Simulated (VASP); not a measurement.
Here is a VASP 6.6.1 calculation.

Contents of POSCAR:

```
Cu
1.0
    0.0000000000      1.7817979472      1.7817979472
    1.7817979472      0.0000000000      1.7817979472
    1.7817979472      1.7817979472      0.0000000000
Cu
1
Direct
    0.0000000000      0.0000000000      0.0000000000
```

Contents of INCAR.step1:

```
PREC     = Accurate       # precision mode
ENCUT    = 660            # plane-wave cutoff, eV
ISMEAR   = 0              # smearing method
SIGMA    = 0.1            # smearing width, eV
LREAL    = False          # projectors in reciprocal space
LASPH    = True           # aspherical terms in the spheres
NELM     = 120            # most SCF steps
NBANDS   = 12             # bands
GGA      = PE             # functional
ALGO     = Normal         # electronic algorithm
EDIFF    = 1E-5           # SCF threshold, eV
LWAVE    = True           # write WAVECAR
LCHARG   = False          # write CHGCAR
GGA_COMPAT= False
```

File INCAR.step2:

```
PREC     = Accurate       # precision mode
ENCUT    = 660            # plane-wave cutoff, eV
EDIFF    = 1E-6           # SCF threshold, eV
ISMEAR   = 0              # smearing method
SIGMA    = 0.1            # smearing width, eV
LREAL    = False          # projectors in reciprocal space
LASPH    = True           # aspherical terms in the spheres
NELM     = 120            # most SCF steps
ALGO     = Normal         # electronic algorithm
ISIF     = 2              # what is computed and relaxed
LWAVE    = False          # write WAVECAR
LCHARG   = False          # write CHGCAR
METAGGA  = R2SCAN         # meta-GGA
LMIXTAU  = True         
LUSE_VDW = True         
IVDW_NL  = 2            
BPARAM   = 11.95        
CPARAM   = 0.0093       
NBANDS   = 12             # bands
ISTART   = 1            
GGA_COMPAT= False
```

File KPOINTS:

```
Automatic mesh
0
Gamma
  20 20 20
```

Potentials or basis: VASP PAW PBE potentials, release 64 (Cu).

Command:

```bash
$ cat potpaw_PBE.64/Cu/POTCAR > POTCAR
$ cp INCAR.step1 INCAR
$ mpirun -np 1 vasp_std > vasp.out
$ cp INCAR.step2 INCAR
$ mpirun -np 1 vasp_std > vasp.out
```

Question: What does it give for the pressure?

Answer: 0.5 GPa.

Question: What does it give for the band gap on the k mesh?

Answer: Zero (an odd number of electrons rules out a gap without spin polarisation).

Caveat: the PAW data sets were made with another functional, which shifts forces and pressure a little.

Cost: the VASP run behind this took 2.5 min of wall time on one MPI rank of Intel Xeon (Emerald Rapids). The host was shared with other jobs.
